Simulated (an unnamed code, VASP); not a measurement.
ReS in VASP and in the unnamed code

```xyz
2
Lattice="0.0000 2.6183 2.6183 2.6183 0.0000 2.6183 2.6183 2.6183 0.0000" Properties=species:S:1:pos:R:3 pbc="T T T"
Re    0.0000    0.0000    0.0000
S     1.3092    1.3092    1.3092
```

Alike in both runs: task single point; functional PBE; k mesh 12 × 12 × 12; occupations gaussian, width 0.05 eV; collinear spin.

|  | VASP | unnamed code |
| --- | --- | --- |
| version | VASP 6.6.1 | unnamed code |
| potentials or method | VASP PAW PBE potentials, release 64 (Re, S) | scalar-relativistic, plane waves, PAW |
| plane-wave cutoff (eV) | 520 | 420 |
| valence electrons in the cell | 13 | 21 |

|  | VASP | unnamed code | unnamed code less VASP |
| --- | --- | --- | --- |
| gap on the k mesh at the Fermi level (eV) | none | none | - |
| pressure (GPa) | 1.3 | 0.0 | -1.29 |
| net moment per atom (μB) | 0.01 | 0.00 | -0.012 |

A gap of «none» marks a metal or a gap that the smearing closes. VASP's potentials hold 13 valence electrons a cell and the unnamed code's 21, so a difference there can come from the potentials and not from the codes. The unnamed code's warnings: seeded moment not kept.

Spin-orbit coupling is off throughout.

Run times:

- unnamed code: 14 s of wall time on 2 threads of an Arm Neoverse V2, started by `dft run input.yaml --threads 2 --pin off --max-ram 2662MiB --backend cpu --events-out ev --progress --plain --runs-dir out`.

Each run was timed once on a shared host, so it is rough. A run may also have computed things that aren't shown. The unnamed code was a development build. These times show the scale of the cost.
